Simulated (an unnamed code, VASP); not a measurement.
Two plane-wave programs on K

```
K
1.0
    -2.64568    2.64568    2.64568
     2.64568   -2.64568    2.64568
     2.64568    2.64568   -2.64568
K
1
Direct
  0.00000 0.00000 0.00000
```

Alike in both runs: task single point; functional PBE; k mesh 12 × 12 × 12; occupations gaussian, width 0.05 eV; non-collinear spin, spin-orbit coupling.

|  | VASP | unnamed code |
| --- | --- | --- |
| version | VASP 6.6.1 | unnamed code |
| potentials or method | VASP PAW PBE potentials, release 64 (K_sv) | plane waves, PAW |
| plane-wave cutoff (eV) | 520 | 600 |
| valence electrons in the cell | 9 | 9 |

|  | VASP | unnamed code | unnamed code less VASP |
| --- | --- | --- | --- |
| pressure (GPa) | 0.0 | 0.0 | +0.01 |
